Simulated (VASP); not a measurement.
# AlAs (F-43m) in VASP: further runs

Aim: see how the results for AlAs move with the level of theory and the settings. Levels: PBEsol+D4, revPBE+D4. Tasks: relaxation of cell and atoms, single point.

All numbers are computed with VASP 6.6.1; they aren't measurements. Logs are shortened: lines on timing, memory, paths and dates and some standing lists are left out, and cuts for length are marked.

## (1) The cell of the first run

It takes space group F-43m (No. 216, cubic). The conventional cell has a = 5.661 Å, b = 5.661 Å, c = 5.661 Å, α = 90.00°, β = 90.00°, γ = 90.00°. Within 3.2 Å of As (site symmetry -43m) lie 4 Al at 2.45 Å. Within 3.2 Å of Al (site symmetry -43m) lie 4 As at 2.45 Å.

## (2) Relaxation of cell and atoms, PBEsol+D4

The input, INCAR:

```
PREC = Accurate
ENCUT = 500
EDIFF = 1E-7
ISMEAR = -1
SIGMA = 0.05
LREAL = F
LASPH = T
NELM = 120
ALGO = Normal
ISIF = 3
LWAVE = F
LCHARG = F
GGA = PS
IVDW = 13
IBRION = 2
NSW = 80
EDIFFG = -0.005
GGA_COMPAT = F
NELMIN = 4
```

The input, KPOINTS:

```
regular mesh
0
Gamma
  8 8 8
```

The input, POSCAR:

```
AlAs
1.0
    0.0000000000      2.8304000000      2.8304000000
    2.8304000000      0.0000000000      2.8304000000
    2.8304000000      2.8304000000      0.0000000000
As Al
1 1
Direct
    0.7500000000      0.7500000000      0.7500000000
    0.0000000000      0.0000000000      0.0000000000
```

Potentials or basis: VASP PAW PBE potentials, release 64 (As, Al).

On the command line:

```console
$ cat potpaw_PBE.64/As/POTCAR potpaw_PBE.64/Al/POTCAR > POTCAR
$ mpirun -np 1 vasp_std > vasp.out
```

OUTCAR:

```text
PREC = Accurate
   ENCUT = 500
   EDIFF = 1E-7
   ISMEAR = -1
   LREAL = F
   LASPH = T
   NELM = 120
   ISIF = 3
   GGA = PS
   IVDW = 13
   IBRION = 2
   NSW = 80
   EDIFFG = -0.005
   NELMIN = 4

 ion  position               nearest neighbor table
   1  0.750  0.750  0.750-   2 2.45   2 2.45   2 2.45   2 2.45
   2  0.000  0.000  0.000-   1 2.45   1 2.45   1 2.45   1 2.45

  LATTYP: Found a face centered cubic cell.
 ALAT       =     5.6608000000

  Lattice vectors:

 A1 = (   0.0000000000,   2.8304000000,   2.8304000000)
 A2 = (   2.8304000000,   0.0000000000,   2.8304000000)
 A3 = (   2.8304000000,   2.8304000000,   0.0000000000)

Analysis of symmetry for initial positions (statically):
=====================================================================
 Subroutine PRICEL returns:
 Original cell was already a primitive cell.

 Routine SETGRP: Setting up the symmetry group for a
 face centered cubic supercell.

 Subroutine GETGRP returns: Found 24 space group operations
 (whereof 24 operations were pure point group operations)
 out of a pool of 48 trial point group operations.

The static configuration has the point symmetry T_d .

Analysis of symmetry for dynamics (positions and initial velocities):
=====================================================================
 Subroutine PRICEL returns:
 Original cell was already a primitive cell.

 Routine SETGRP: Setting up the symmetry group for a
 face centered cubic supercell.

 Subroutine GETGRP returns: Found 24 space group operations
 (whereof 24 operations were pure point group operations)
 out of a pool of 48 trial point group operations.

The dynamic configuration has the point symmetry T_d .

 Subroutine INISYM returns: Found 24 space group operations
 (whereof 24 operations are pure point group operations),
 and found     1 'primitive' translations

----------------------------------------------------------------------------------------

                                     Primitive cell

  volume of cell :      45.3496

  direct lattice vectors                    reciprocal lattice vectors
     0.000000000  2.830400000  2.830400000    -0.176653477  0.176653477  0.176653477
     2.830400000  0.000000000  2.830400000     0.176653477 -0.176653477  0.176653477
     2.830400000  2.830400000  0.000000000     0.176653477  0.176653477 -0.176653477

  length of vectors
     4.002790067  4.002790067  4.002790067     0.305972797  0.305972797  0.305972797

  position of ions in fractional coordinates (direct lattice)
     0.750000000  0.750000000  0.750000000
     0.000000000  0.000000000  0.000000000

  ion indices of the primitive-cell ions
   primitive index   ion index
                 1           1
                 2           2

----------------------------------------------------------------------------------------

 KPOINTS: regular mesh

Automatic generation of k-mesh.
 Grid dimensions read from file:
 generate k-points for:    8    8    8

 Generating k-lattice:

  Cartesian coordinates                     Fractional coordinates (reciprocal lattice)
    -0.022081685  0.022081685  0.022081685     0.125000000  0.000000000  0.000000000
     0.022081685 -0.022081685  0.022081685     0.000000000  0.125000000  0.000000000
     0.022081685  0.022081685 -0.022081685     0.000000000  0.000000000  0.125000000

  Length of vectors
     0.038246600  0.038246600  0.038246600

  Shift w.r.t. Gamma in fractional coordinates (k-lattice)
     0.000000000  0.000000000  0.000000000

 Subroutine IBZKPT returns following result:
 ===========================================

 Found     29 irreducible k-points:

 Following reciprocal coordinates:
            Coordinates               Weight
  0.000000  0.000000  0.000000      1.000000
  0.125000  0.000000  0.000000      8.000000
  0.250000  0.000000  0.000000      8.000000
  0.375000  0.000000  0.000000      8.000000
  0.500000  0.000000  0.000000      4.000000
  0.125000  0.125000  0.000000      6.000000
[... 16 lines left out ...]
  0.500000  0.250000  0.125000     48.000000
 -0.375000  0.250000  0.125000     24.000000
 [... further k-points ...]
   k-points           NKPTS =     29   k-points in BZ     NKDIM =     29   number of bands    NBANDS=      8
   number of dos      NEDOS =    301   number of ions     NIONS =      2
   total plane-waves  NPLWV =  27000
   dimension x,y,z NGX =    30 NGY =   30 NGZ =   30
   dimension x,y,z NGXF=    60 NGYF=   60 NGZF=   60
   ions per type =               1   1
   NGX,Y,Z   is equivalent  to a cutoff of  12.46, 12.46, 12.46 a.u.
   NGXF,Y,Z  is equivalent  to a cutoff of  24.92, 24.92, 24.92 a.u.
 SYSTEM =  unknown system
   PREC   = accura    normal or accurate (medium, high low for compatibility)
   ISTART =      0    job   : 0-new  1-cont  2-samecut
   ICHARG =      2    charge: 1-file 2-atom 10-const
   ISPIN  =      1    spin polarized calculation?
   LNONCOLLINEAR =      F non collinear calculations
   LSORBIT =      F    spin-orbit coupling
   LASPH  =      T    aspherical Exc in radial PAW
   ENCUT  =  500.0 eV  36.75 Ry    6.06 a.u.   7.30  7.30  7.30*2*pi/ulx,y,z
   NELM   =    120;   NELMIN=  4; NELMDL= -5     # of ELM steps
   EDIFF  = 0.1E-06   stopping-criterion for ELM
   LREAL  =      F    real-space projection
   EDIFFG = -.5E-02   stopping-criterion for IOM
   NSW    =     80    number of steps for IOM
   IBRION =      2    ionic relax: 0-MD 1-quasi-New 2-CG
   NFREE  =      1    steps in history (QN), initial steepest desc. (CG)
   ISIF   =      3    stress and relaxation
   ISYM   =      2    0-nonsym 1-usesym 2-fastsym
   POTIM  = 0.5000    time-step for ionic-motion
   TEBEG  =    0.0;   TEEND  =   0.0 temperature during run
   PSTRESS=    0.0 pullay stress
   NELECT =       8.0000    total number of electrons
   NUPDOWN=      -1.0000    fix difference up-down
   EMIN   =  10.00;   EMAX   =-10.00  energy-range for DOS
   EFERMI =   0.00;   METHOD = LEGACY
   ISMEAR =    -1;   SIGMA  =   0.05  broadening in eV -4-tet -1-fermi 0-gaus
   EFERMI_NEDOS =   21; number of points for ismear=-14 and -15
   IALGO  =     38    algorithm
   IMIX   =      4    mixing-type and parameters
     AMIX     =   0.40;   BMIX     =  1.00
     AMIX_MAG =   1.60;   BMIX_MAG =  1.00
  volume/ion in A,a.u.               =      22.67       153.02
  Fermi-wavevector in a.u.,A,eV,Ry     =   0.918150  1.735052 11.469706  0.843000
  Thomas-Fermi vector in A             =   2.043199
   LORBIT       =      0    0 simple, 1 ext, 2 COOP (PROOUT), +10 PAW based schemes
   GGA     = PS    functional components
   LHFCALC =     F    Hartree Fock is set to
   AEXX    =    0.0000 exact exchange contribution
   IVDW    =    13    specifies the selected vdW correction
   LEPSILON=     F    determine dielectric tensor
   LRPA    =     F    only Hartree local field effects (RPA)
 conjugate gradient relaxation of ions
 non-spin polarized calculation
  energy-cutoff  :      500.00
  volume of cell :       45.35
 maximum number of plane-waves:      1174
 NGX is ok and might be reduce to    30
   NGX = 15   NGY = 15   NGZ = 15

--------------------------------------- Ionic step        1  -------------------------------------------

 number of electron       8.0000000 magnetization

 Free energy of the ion-electron system (eV)
  ---------------------------------------------------
  ext. energy  EPLUGINS =         0.00000000
  ---------------------------------------------------
  free energy    TOTEN  =       -10.06354136 eV

  energy without entropy =      -10.06354133  energy(sigma->0) =      -10.06354135

------------------------ aborting loop because EDIFF is reached ----------------------------------------

  DFT-D4 for vdW energy calculation

  Edisp (eV):   -0.38633

  FORCE on cell =-STRESS in cart. coord.  units (eV):
  Direction    XX          YY          ZZ          XY          YZ          ZX
  --------------------------------------------------------------------------------------
  -------------------------------------------------------------------------------------
  Total      -0.12757    -0.12757    -0.12757     0.00000     0.00000    -0.00000
  in kB      -4.50696    -4.50696    -4.50696     0.00000     0.00000    -0.00000
  external pressure =       -4.51 kB  Pullay stress =        0.00 kB
[... 61 lines left out ...]
  energy  without entropy=      -10.4501653490  energy(sigma->0) =      -10.45016537

--------------------------------------- Ionic step        3  -------------------------------------------

 number of electron       8.0000000 magnetization

 Free energy of the ion-electron system (eV)
  ---------------------------------------------------
  ext. energy  EPLUGINS =         0.00000000
  ---------------------------------------------------
  free energy    TOTEN  =       -10.06171550 eV

  energy without entropy =      -10.06171545  energy(sigma->0) =      -10.06171547

 E-fermi :   4.5162     XC(G=0):  -9.2192

 val. band max:        3.8543897408   @ k =   0.0000   0.0000   0.0000
 cond. band min:       5.1626754310   @ k =   0.5000   0.5000   0.0000
 fundamental gap:      1.3082856902
 Fermi energy:         4.5161866357

 k-point     1 :       0.0000    0.0000    0.0000
  band No.  band energies     occupation
      1      -8.0674      2.00000
      2       3.8544      2.00000
      3       3.8544      2.00000
      4       3.8544      2.00000
      5       5.8825      0.00000
      6       8.1279      0.00000
      7       8.1279      0.00000
      8       8.1279      0.00000
[... 243 lines left out ...]
 k-point    24 :      -0.3750    0.2500    0.1250
  band No.  band energies     occupation
      1      -6.3597      2.00000
      2      -1.4514      2.00000
      3       1.1223      2.00000
      4       2.2889      2.00000
      5       7.4793      0.00000
      6       8.0263      0.00000
      7      10.5225      0.00000
      8      11.4537      0.00000

 [... further k-points ...]

------------------------ aborting loop because EDIFF is reached ----------------------------------------

  DFT-D4 for vdW energy calculation

  Edisp (eV):   -0.38856

  FORCE on cell =-STRESS in cart. coord.  units (eV):
  Direction    XX          YY          ZZ          XY          YZ          ZX
  --------------------------------------------------------------------------------------
  -------------------------------------------------------------------------------------
  Total       0.00204     0.00204     0.00204     0.00000    -0.00000     0.00000
  in kB       0.07251     0.07251     0.07251     0.00000    -0.00000     0.00000
  external pressure =        0.07 kB  Pullay stress =        0.00 kB
[... 17 lines left out ...]
  FREE ENERGIE OF THE ION-ELECTRON SYSTEM (eV)
  ---------------------------------------------------
  free  energy   TOTEN  =       -10.4502718922 eV

  energy  without entropy=      -10.4502718508  energy(sigma->0) =      -10.45027187

 reached required accuracy - stopping structural energy minimisation
```

Wall time 35 s (1 thread of AMD EPYC 7R43 (Zen 3), shared host); peak memory 0.13 GiB.

Results:

* Free energy: -10.4503 eV
* Relaxed volume: 22.54 Å³/atom
* Relaxed cell: a = 3.995 Å, b = 3.995 Å, c = 3.995 Å, α = 60.00°, β = 60.00°, γ = 60.00°
* Space group after relaxing (to 0.05 Å): F-43m (No. 216)
* Energy gained by relaxing: 0.2 meV/atom
* Ionic steps: 3
* Pressure after relaxing: 0.0 GPa
* Band gap on the k mesh: 1.31 eV, indirect (least direct gap 2.03 eV)
* Dispersion energy per atom: -0.194 eV

The path:
| step | energy change (eV) | largest force (eV/Å) | pressure (GPa) | volume (Å³) |
| --- | --- | --- | --- | --- |
| 1 | 0.0000 | 0.0000 | -0.45 | 45.35 |
| 2 | -0.0003 | 0.0000 | 0.25 | 44.93 |
| 3 | -0.0004 | 0.0000 | 0.01 | 45.07 |

Final structure:
```yaml
crystal:
  lattice:
    - [0.00000, 2.82461, 2.82461]
    - [2.82461, 0.00000, 2.82461]
    - [2.82461, 2.82461, 0.00000]
  atoms:
    - { symbol: As, position: [0.75000, 0.75000, 0.75000] }
    - { symbol: Al, position: [0.00000, 0.00000, 0.00000] }
```

Levels at points of the mesh, in eV from the valence-band top:
```csv
k point,band 2,band 3,band 4,band 5,band 6,band 7
"(0.00, 0.00, 0.00)",0.00,0.00,0.00,2.03,4.27,4.27
"(0.50, 0.00, 0.00)",-5.63,-0.83,-0.83,2.10,4.64,4.64
"(0.50, 0.50, 0.00)",-5.47,-2.20,-2.20,1.31,2.22,10.33
```

Caveat: the PAW data sets were made with another functional, which shifts forces and pressure a little. A k mesh can miss the band edges.

(Continued in part 2 of 2.)
